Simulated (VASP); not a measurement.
A run of VASP 6.6.1 is set up as follows.

File INCAR:

```
PREC = Accurate
ENCUT = 600
EDIFF = 1E-6
ISMEAR = 0
SIGMA = 0.01
LREAL = False
LASPH = True
NELM = 120
ALGO = Normal
ISIF = 2
LWAVE = False
LCHARG = False
GGA = PE
NBANDS = 16
GGA_COMPAT = False
```

KPOINTS

```
regular mesh
0
Gamma
  12 12 4
```

The input POSCAR:

```
BN
1.0
    2.5005826042      0.0000000000      0.0000000000
   -1.2502913021      2.1655680595      0.0000000000
    0.0000000000      0.0000000000      6.5236361402
B N
2 2
Direct
    0.3333333333      0.6666666667      0.2500000000
    0.6666666667      0.3333333333      0.7500000000
    0.3333333333      0.6666666667      0.7500000000
    0.6666666667      0.3333333333      0.2500000000
```

Potentials or basis: VASP PAW PBE potentials, release 64 (B, N).

Launch:

```sh
$ cat potpaw_PBE.64/B/POTCAR potpaw_PBE.64/N/POTCAR > POTCAR
$ mpirun -np 1 vasp_std > vasp.out
```

**Question.** Estimate the pressure.

**Answer.** 4.6 GPa.

**Question.** Predict the band gap on the k mesh.

**Answer.** 4.24 eV (least direct gap 4.65 eV).

Stress tensor (GPa, compression positive):
```
5.16 0.00 0.00
0.00 5.16 0.00
0.00 0.00 3.37
```

Caveat: the cell stands under pressure; this functional lacks dispersion, which binds layers or chains, so the pressure and a relaxed spacing across them are unreliable. A k mesh can miss the band edges.

Timing: the PBE single point behind this (4 atoms in its input) took 28 s of wall time on one MPI rank of Intel Xeon (Emerald Rapids). The host was shared, so the time is rough.
